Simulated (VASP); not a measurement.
Runs of VASP 6.6.1 on TaN. The structure is that of space group P6_3mc (No. 186), or close to it. The cells are those of the table. 

| cell | gap on the mesh (eV) | pressure (GPa) | largest force (eV/Å) |
| --- | --- | --- | --- |
| a = 2.888, b = 2.888, c = 6.959 Å, angles 90.0, 90.0, 120.0°, 4 atoms | 0.08 | 3.5 | 2.10 |
| a = 3.005, b = 3.005, c = 6.506 Å, angles 90.0, 90.0, 120.0°, 4 atoms | none | (a) | 1.58 |
| a = 3.356, b = 3.356, c = 5.144 Å, angles 90.0, 90.0, 120.0°, 4 atoms | none | (b) | 10.84 |
| a = 3.239, b = 3.239, c = 5.598 Å, angles 90.0, 90.0, 120.0°, 4 atoms | none | 13.9 | 3.59 |

Alike in all rows: task single point; level PBEsol; potentials or basis VASP PAW PBE potentials, release 64 (Ta_pv, N); no spin polarisation; k mesh 15 × 15 × 8; cutoff (eV) 520; smearing gaussian 0.15 eV.

**Question.** Estimate the missing entries.

**Answer.** (a) -1.7; (b) 41.1.

Caveats: the PAW data sets were made with another functional, which shifts forces and pressure a little; spin-orbit coupling is left out, which moves the levels of the heavy elements; the stress differs along the axes, from -44 to 27 GPa (at least some runs); the stress differs along the axes, from -29 to 12 GPa (at least some runs); the stress differs along the axes, from -5 to 134 GPa (at least some runs); the stress differs along the axes, from -6 to 53 GPa (at least some runs).

A k mesh can miss the band edges, and the runs leave out spin-orbit coupling on Ta.

A gap of «none» marks levels without a gap at the run's occupations.

Run times: 4 timed runs behind this (PBEsol single point; inputs of 4 atoms) took 54 to 80 s of wall time each, on one MPI rank of Intel Xeon 6975P-C (Granite Rapids). Launch command: `mpirun -np 1 vasp_std > vasp.out`. The hosts were shared with other jobs, which can slow a run.
